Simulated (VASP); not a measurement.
Wanted: the native input for a VASP 6.6.1 run.

```
Task                   : single point
Functional             : PBEsol
Potentials or basis    : VASP PAW PBE potentials, release 64 (Co, W_sv)
Cutoff                 : 520 eV
k mesh                 : 12 × 12 × 12
Occupations            : gaussian, width 0.15 eV
Spin                   : no spin polarisation
Dipole correction      : no
Further INCAR settings : ALGO = Fast; EDIFF = 1e-06; NBANDS = 34
```

The structure of CoW3 lies in POSCAR:

```
CoW3
1.0
    3.8582449849      0.0000000000      0.0000000000
    0.0000000000      3.8582449849      0.0000000000
    0.0000000000      0.0000000000      3.8582449849
Co W
1 3
Direct
    0.0000000000      0.0000000000     -0.0647963001
    0.0000000000      0.5000000000      0.5000000000
    0.5000000000      0.0000000000      0.5000000000
    0.5000000000      0.5000000000      0.0000000000
```

This cell differs from its parent crystal: all Co atoms moved -0.250 Å, as atom 1 along Cartesian [0 0 1].

These files were run (other wordings do the same):

INCAR

```
SYSTEM = CoW3
PREC = Accurate
ENCUT = 520
EDIFF = 1E-6
ISMEAR = 0
SIGMA = 0.15
LREAL = .False.
LASPH = .True.
NELM = 80
ALGO = Fast
ISIF = 2
LWAVE = .False.
LCHARG = .True.
GGA = PS
LELF = .True.
LVHAR = .True.
NBANDS = 34
```

KPOINTS

```
regular mesh
0
Gamma
  12 12 12
  0 0 0
```

Potentials or basis: VASP PAW PBE potentials, release 64 (Co, W_sv).

Command:

```sh
$ cat potpaw_PBE.64/Co/POTCAR potpaw_PBE.64/W_sv/POTCAR > POTCAR
$ mpirun -np 1 vasp_std > vasp.out
```

It gave:

```json
{
 "Pressure": "3.6 GPa",
 "Largest force": "1.771 eV/Å",
 "Band gap on the k mesh": "zero (an odd number of electrons rules out a gap without spin polarisation)"
}
```

Caveat: the cell differs from its parent crystal (all Co atoms moved -0.250 Å, as atom 1 along Cartesian [0 0 1]); the cell stands under pressure; the PAW data sets were made with another functional, which shifts forces and pressure a little; spin-orbit coupling is left out, which moves the levels of the heavy elements; the run has no spin polarisation.

Wall time 8.4 min on 1 thread of Intel(R) Xeon(R) Platinum 8259CL CPU @ 2.50GHz (Skylake/Cascade Lake), with other jobs on the host, peak memory 0.41 GiB.
